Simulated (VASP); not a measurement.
Input of a VASP 6.6.1 run:

Contents of POSCAR:

```
KBr
1.0
    0.0000000000      3.6882992926      3.6882992926
    3.6882992926      0.0000000000      3.6882992926
    3.6882992926      3.6882992926      0.0000000000
K Br
1 1
Direct
    0.0000000000      0.0000000000      0.0000000000
    0.2500000000      0.2500000000      0.2500000000
```

INCAR.step1

```
PREC     = Accurate       # precision mode
ENCUT    = 550            # plane-wave cutoff, eV
ISMEAR   = 0              # smearing method
SIGMA    = 0.01           # smearing width, eV
LREAL    = F              # projectors in reciprocal space
LASPH    = T              # aspherical terms in the spheres
NELM     = 120            # most SCF steps
NBANDS   = 15             # bands
GGA      = PE             # functional
ALGO     = Normal         # electronic algorithm
EDIFF    = 1E-5           # SCF threshold, eV
LWAVE    = T              # write WAVECAR
LCHARG   = F              # write CHGCAR
GGA_COMPAT= F
```

The input INCAR.step2:

```
PREC     = Accurate       # precision mode
ENCUT    = 550            # plane-wave cutoff, eV
EDIFF    = 1E-6           # SCF threshold, eV
ISMEAR   = 0              # smearing method
SIGMA    = 0.01           # smearing width, eV
LREAL    = F              # projectors in reciprocal space
LASPH    = T              # aspherical terms in the spheres
NELM     = 120            # most SCF steps
ALGO     = Normal         # electronic algorithm
ISIF     = 2              # what is computed and relaxed
LWAVE    = F              # write WAVECAR
LCHARG   = F              # write CHGCAR
METAGGA  = R2SCAN         # meta-GGA
LMIXTAU  = T            
NBANDS   = 15             # bands
ISTART   = 1            
GGA_COMPAT= F
```

File KPOINTS:

```
regular mesh
0
Gamma
  4 4 4
```

Potentials or basis: VASP PAW PBE potentials, release 64 (K_sv, Br).

Launch:

```sh
$ cat potpaw_PBE.64/K_sv/POTCAR potpaw_PBE.64/Br/POTCAR > POTCAR
$ cp INCAR.step1 INCAR
$ mpirun -np 1 vasp_std > vasp.out
$ cp INCAR.step2 INCAR
$ mpirun -np 1 vasp_std > vasp.out
```

What does it give for the pressure?

0.0 GPa.

What does it give for the band gap on the k mesh?

4.84 eV (least direct gap 4.86 eV).

Caveat: the structure was generated, so it needn't be the stable form of KBr; the PAW data sets were made with another functional, which shifts forces and pressure a little. A k mesh can miss the band edges.

The r2SCAN single point behind this (2 atoms in its input) took 53 s of wall time on one MPI rank of Intel Xeon Platinum 8375C (Ice Lake). The host was shared, so the time is rough.
